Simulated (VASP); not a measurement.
# Cd2S (P6/mmm) in VASP: single point with r2SCAN

Aim: the single point of Cd2S with r2SCAN.

Everything below comes from runs of VASP 6.6.1. Logs are shortened: lines on timing, memory, paths and dates and some standing lists are left out, and cuts for length are marked.

**1. The cell of the first run**

The structure is hexagonal, space group P6/mmm (No. 191). The conventional cell has a = 4.647 Å, b = 4.647 Å, c = 3.699 Å, α = 90.00°, β = 90.00°, γ = 120.00°. Within 3.5 Å of Cd (site symmetry -6m2) lie 3 Cd at 2.68 Å and 6 S at 3.26 Å. Within 4.3 Å of S (site symmetry 6/mmm) lie 12 Cd at 3.26 Å and 2 S at 3.70 Å.

**2. Single point, r2SCAN**

File POSCAR:

```
Cd2S
1.0
    4.6469264186      0.0000000000      0.0000000000
   -2.3234632093      4.0243563281      0.0000000000
    0.0000000000      0.0000000000      3.6993810598
Cd S
2 1
Direct
    0.3333333333      0.6666666667      0.5000000000
    0.6666666667      0.3333333333      0.5000000000
    0.0000000000      0.0000000000      0.0000000000
```

File INCAR.step1:

```
SYSTEM = Cd2S
PREC = Accurate ; ENCUT = 700
ISMEAR = 0 ; SIGMA = 0.1
LREAL = .FALSE. ; LASPH = .TRUE.
NELM = 120 ; NBANDS = 30
GGA = PE ; ALGO = Normal
EDIFF = 1E-5 ; LWAVE = .TRUE.
LCHARG = .FALSE. ; GGA_COMPAT = .FALSE.
```

File INCAR.step2:

```
SYSTEM = Cd2S
PREC = Accurate ; ENCUT = 700
EDIFF = 1E-6 ; ISMEAR = 0
SIGMA = 0.1 ; LREAL = .FALSE.
LASPH = .TRUE. ; NELM = 120
ALGO = Normal ; ISIF = 2
LWAVE = .FALSE. ; LCHARG = .TRUE.
METAGGA = R2SCAN ; LMIXTAU = .TRUE.
LELF = .TRUE. ; LVHAR = .TRUE.
NBANDS = 30 ; ISTART = 1
GGA_COMPAT = .FALSE.
```

File KPOINTS:

```
Automatic mesh
0
G
  12 12 10
  0 0 0
```

Potentials or basis: VASP PAW PBE potentials, release 64 (Cd_sv_GW, S).

Command:

```sh
$ cat potpaw_PBE.64/Cd_sv_GW/POTCAR potpaw_PBE.64/S/POTCAR > POTCAR
$ cp INCAR.step1 INCAR
$ mpirun -np 1 vasp_std > vasp.out
$ cp INCAR.step2 INCAR
$ mpirun -np 1 vasp_std > vasp.out
```

OUTCAR:

```text
SYSTEM = Cd2S
   PREC = Accurate
   ENCUT = 700
   EDIFF = 1E-6
   ISMEAR = 0
   LREAL = .FALSE.
   LASPH = .TRUE.
   NELM = 120
   ISIF = 2
   METAGGA = R2SCAN
   ISTART = 1

 ion  position               nearest neighbor table
   1  0.333  0.667  0.500-
   2  0.667  0.333  0.500-
   3  0.000  0.000  0.000-

  LATTYP: Found a hexagonal cell.
 ALAT       =     4.6469264186
 C/A-ratio  =     0.7960920244

  Lattice vectors:

 A1 = (   4.6469264186,   0.0000000000,   0.0000000000)
 A2 = (  -2.3234632093,   4.0243563281,   0.0000000000)
 A3 = (   0.0000000000,   0.0000000000,   3.6993810598)

Analysis of symmetry for initial positions (statically):
=====================================================================
 Subroutine PRICEL returns:
 Original cell was already a primitive cell.

 Routine SETGRP: Setting up the symmetry group for a
 hexagonal supercell.

 Subroutine GETGRP returns: Found 24 space group operations
 (whereof 24 operations were pure point group operations)
 out of a pool of 24 trial point group operations.

The static configuration has the point symmetry D_6h.

Analysis of symmetry for dynamics (positions and initial velocities):
=====================================================================
 Subroutine PRICEL returns:
 Original cell was already a primitive cell.

 Routine SETGRP: Setting up the symmetry group for a
 hexagonal supercell.

 Subroutine GETGRP returns: Found 24 space group operations
 (whereof 24 operations were pure point group operations)
 out of a pool of 24 trial point group operations.

The dynamic configuration has the point symmetry D_6h.

 Subroutine INISYM returns: Found 24 space group operations
 (whereof 24 operations are pure point group operations),
 and found     1 'primitive' translations

----------------------------------------------------------------------------------------

                                     Primitive cell

  volume of cell :      69.1817

  direct lattice vectors                    reciprocal lattice vectors
     4.646926419  0.000000000  0.000000000     0.215196005  0.124243471  0.000000000
    -2.323463209  4.024356328  0.000000000     0.000000000  0.248486943  0.000000000
     0.000000000  0.000000000  3.699381060     0.000000000  0.000000000  0.270315489

  length of vectors
     4.646926419  4.646926419  3.699381060     0.248486943  0.248486943  0.270315489

  position of ions in fractional coordinates (direct lattice)
     0.333333333  0.666666667  0.500000000
     0.666666667  0.333333333  0.500000000
     0.000000000  0.000000000  0.000000000

  ion indices of the primitive-cell ions
   primitive index   ion index
                 1           1
                 2           2
                 3           3

----------------------------------------------------------------------------------------

 KPOINTS: Automatic mesh

Automatic generation of k-mesh.
 Grid dimensions read from file:
 generate k-points for:   12   12   10

 Generating k-lattice:

  Cartesian coordinates                     Fractional coordinates (reciprocal lattice)
     0.017933000  0.010353623  0.000000000     0.083333333  0.000000000  0.000000000
     0.000000000  0.020707245  0.000000000     0.000000000  0.083333333  0.000000000
     0.000000000  0.000000000  0.027031549     0.000000000  0.000000000  0.100000000

  Length of vectors
     0.020707245  0.020707245  0.027031549

  Shift w.r.t. Gamma in fractional coordinates (k-lattice)
     0.000000000  0.000000000  0.000000000

 Subroutine IBZKPT returns following result:
 ===========================================

 Found    114 irreducible k-points:

 Following reciprocal coordinates:
            Coordinates               Weight
  0.000000  0.000000  0.000000      1.000000
  0.083333  0.000000  0.000000      6.000000
  0.166667  0.000000  0.000000      6.000000
  0.250000 -0.000000  0.000000      6.000000
  0.333333 -0.000000  0.000000      6.000000
  0.416667 -0.000000  0.000000      6.000000
[... 16 lines left out ...]
  0.250000 -0.000000  0.100000     12.000000
  0.333333 -0.000000  0.100000     12.000000
 [... further k-points ...]
   k-points           NKPTS =    114   k-points in BZ     NKDIM =    114   number of bands    NBANDS=     30
   number of dos      NEDOS =    301   number of ions     NIONS =      3
   total plane-waves  NPLWV =  51200
   dimension x,y,z NGX =    40 NGY =   40 NGZ =   32
   dimension x,y,z NGXF=    80 NGYF=   80 NGZF=   64
   ions per type =               2   1
   NGX,Y,Z   is equivalent  to a cutoff of  14.31, 14.31, 14.38 a.u.
   NGXF,Y,Z  is equivalent  to a cutoff of  28.62, 28.62, 28.76 a.u.
 SYSTEM =  Cd2S
   PREC   = accura    normal or accurate (medium, high low for compatibility)
   ISTART =      1    job   : 0-new  1-cont  2-samecut
   ICHARG =      0    charge: 1-file 2-atom 10-const
   ISPIN  =      1    spin polarized calculation?
   LNONCOLLINEAR =      F non collinear calculations
   LSORBIT =      F    spin-orbit coupling
   LASPH  =      T    aspherical Exc in radial PAW
   ENCUT  =  700.0 eV  51.45 Ry    7.17 a.u.  10.02 10.02  7.98*2*pi/ulx,y,z
   NELM   =    120;   NELMIN=  2; NELMDL=  0     # of ELM steps
   EDIFF  = 0.1E-05   stopping-criterion for ELM
   LREAL  =      F    real-space projection
   EDIFFG = 0.1E-04   stopping-criterion for IOM
   NSW    =      0    number of steps for IOM
   IBRION =     -1    ionic relax: 0-MD 1-quasi-New 2-CG
   NFREE  =      0    steps in history (QN), initial steepest desc. (CG)
   ISIF   =      2    stress and relaxation
   ISYM   =      2    0-nonsym 1-usesym 2-fastsym
   POTIM  = 0.5000    time-step for ionic-motion
   TEBEG  =    0.0;   TEEND  =   0.0 temperature during run
   PSTRESS=    0.0 pullay stress
   NELECT =      46.0000    total number of electrons
   NUPDOWN=      -1.0000    fix difference up-down
   EMIN   =  10.00;   EMAX   =-10.00  energy-range for DOS
   EFERMI =   0.00;   METHOD = LEGACY
   ISMEAR =     0;   SIGMA  =   0.10  broadening in eV -4-tet -1-fermi 0-gaus
   EFERMI_NEDOS =   21; number of points for ismear=-14 and -15
   IALGO  =     38    algorithm
   IMIX   =      4    mixing-type and parameters
     AMIX     =   0.40;   BMIX     =  1.00
     AMIX_MAG =   1.60;   BMIX_MAG =  1.00
  volume/ion in A,a.u.               =      23.06       155.62
  Fermi-wavevector in a.u.,A,eV,Ry     =   1.428884  2.700199 27.779149  2.041710
  Thomas-Fermi vector in A             =   2.548898
   LORBIT       =      0    0 simple, 1 ext, 2 COOP (PROOUT), +10 PAW based schemes
   METAGGA = R2SCAN    functional components
   LHFCALC =     F    Hartree Fock is set to
   AEXX    =    0.0000 exact exchange contribution
   IVDW    =     0    specifies the selected vdW correction
   LEPSILON=     F    determine dielectric tensor
   LRPA    =     F    only Hartree local field effects (RPA)
 non-spin polarized calculation
 Gauss-broadening in eV      SIGMA  =   0.10
  energy-cutoff  :      700.00
  volume of cell :       69.18
 maximum number of plane-waves:      2940
   NGX = 21   NGY = 21   NGZ = 15

 number of electron      46.0000021 magnetization

 Free energy of the ion-electron system (eV)
  ---------------------------------------------------
  ext. energy  EPLUGINS =         0.00000000
  ---------------------------------------------------
  free energy    TOTEN  =       -47.55813418 eV

  energy without entropy =      -47.55391358  energy(sigma->0) =      -47.55602388

 E-fermi :   4.7797     XC(G=0): -10.8569

 val. band max:        4.7702206979   @ k =   0.3333   0.2500   0.3000
 cond. band min:       4.7903899340   @ k =   0.5000  -0.0000   0.3000
 fundamental gap:      0.0201692360
 Fermi energy:         4.7796503227

 k-point     1 :       0.0000    0.0000    0.0000
  band No.  band energies     occupation
      1    -101.1453      2.00000
      2    -101.1290      2.00000
      3     -61.3420      2.00000
      4     -61.3420      2.00000
      5     -61.2570      2.00000
      6     -61.2490      2.00000
[... 22 lines left out ...]
     29      15.0837      0.00000
     30      15.0837      0.00000

 k-point     2 :       0.0833    0.0000    0.0000
  band No.  band energies     occupation
      1    -101.1450      2.00000
      2    -101.1292      2.00000
      3     -61.3424      2.00000
      4     -61.3407      2.00000
      5     -61.2567      2.00000
      6     -61.2502      2.00000
[... 22 lines left out ...]
     29      14.7427      0.00000
     30      14.8943      0.00000

 k-point     3 :       0.1667    0.0000    0.0000
  band No.  band energies     occupation
      1    -101.1443      2.00000
      2    -101.1299      2.00000
      3     -61.3435      2.00000
      4     -61.3371      2.00000
      5     -61.2560      2.00000
      6     -61.2539      2.00000
[... 22 lines left out ...]
     29      14.1903      0.00000
     30      14.5140      0.00000

 k-point     4 :       0.2500   -0.0000    0.0000
  band No.  band energies     occupation
      1    -101.1432      2.00000
      2    -101.1310      2.00000
      3     -61.3449      2.00000
      4     -61.3316      2.00000
      5     -61.2594      2.00000
      6     -61.2548      2.00000
[... 22 lines left out ...]
     29      14.1640      0.00000
     30      14.1704      0.00000

 k-point     5 :       0.3333   -0.0000    0.0000
  band No.  band energies     occupation
      1    -101.1418      2.00000
      2    -101.1324      2.00000
      3     -61.3463      2.00000
      4     -61.3251      2.00000
      5     -61.2659      2.00000
      6     -61.2534      2.00000
[... 22 lines left out ...]
     29      13.9377      0.00000
     30      15.0110      0.00000
[... 526 lines left out ...]
     29      13.9924      0.00000
     30      14.1606      0.00000

 k-point    22 :       0.1667    0.0000    0.1000
  band No.  band energies     occupation
      1    -101.1443      2.00000
      2    -101.1299      2.00000
      3     -61.3434      2.00000
      4     -61.3371      2.00000
      5     -61.2561      2.00000
      6     -61.2539      2.00000
[... 22 lines left out ...]
     29      13.7695      0.00000
     30      14.1500      0.00000

 k-point    23 :       0.2500   -0.0000    0.1000
  band No.  band energies     occupation
      1    -101.1432      2.00000
      2    -101.1310      2.00000
      3     -61.3449      2.00000
      4     -61.3316      2.00000
      5     -61.2594      2.00000
      6     -61.2550      2.00000
[... 22 lines left out ...]
     29      13.6122      0.00000
     30      14.2124      0.00000

 k-point    24 :       0.3333   -0.0000    0.1000
  band No.  band energies     occupation
      1    -101.1418      2.00000
      2    -101.1324      2.00000
      3     -61.3463      2.00000
      4     -61.3251      2.00000
      5     -61.2659      2.00000
      6     -61.2535      2.00000
[... 22 lines left out ...]
     29      13.6245      0.00000
     30      14.0925      0.00000

 [... further k-points ...]
[... 5 lines left out ...]
  --------------------------------------------------------------------------------------
  -------------------------------------------------------------------------------------
  Total        0.0012869      0.0012869     -0.0363963      0.0000000      0.0000000      0.0000000
  in kB        0.0298028      0.0298028     -0.8429001      0.0000000      0.0000000      0.0000000
  external PRESSURE =      -0.2610982 kB  Pullay stress =       0.0000000 kB

 VOLUME and BASIS-vectors are now :
 -----------------------------------------------------------------------------
  energy-cutoff  :      700.00
  volume of cell :       69.18
      direct lattice vectors                 reciprocal lattice vectors
     4.646926419  0.000000000  0.000000000     0.215196005  0.124243471  0.000000000
    -2.323463209  4.024356328  0.000000000     0.000000000  0.248486943  0.000000000
     0.000000000  0.000000000  3.699381060     0.000000000  0.000000000  0.270315489

 POSITION                                       TOTAL-FORCE (eV/Angst)
 -----------------------------------------------------------------------------------
     -0.00000      2.68290      1.84969         0.000000     -0.000000      0.000000
      2.32346      1.34145      1.84969        -0.000000      0.000000      0.000000
      0.00000      0.00000      0.00000        -0.000000      0.000000      0.000000
 -----------------------------------------------------------------------------------
    total drift:                               -0.000000      0.000000      0.000000

  FREE ENERGIE OF THE ION-ELECTRON SYSTEM (eV)
  ---------------------------------------------------
  free  energy   TOTEN  =       -47.5581341819 eV

  energy  without entropy=      -47.5539135828  energy(sigma->0) =      -47.55602388
```

Wall time 8.7 min (1 thread of Intel Xeon 6975P-C (Granite Rapids), shared host); peak memory 0.49 GiB.

What came out:

- Free energy: -47.5581 eV
- Pressure: 0.0 GPa
- Band gap on the k mesh: zero (bands 23 and 24 overlap by 3.11 eV)

Caveat: the PAW data sets were made with another functional, which shifts forces and pressure a little.

The gap in the log of VASP goes by the Fermi energy; the results here count the filled bands.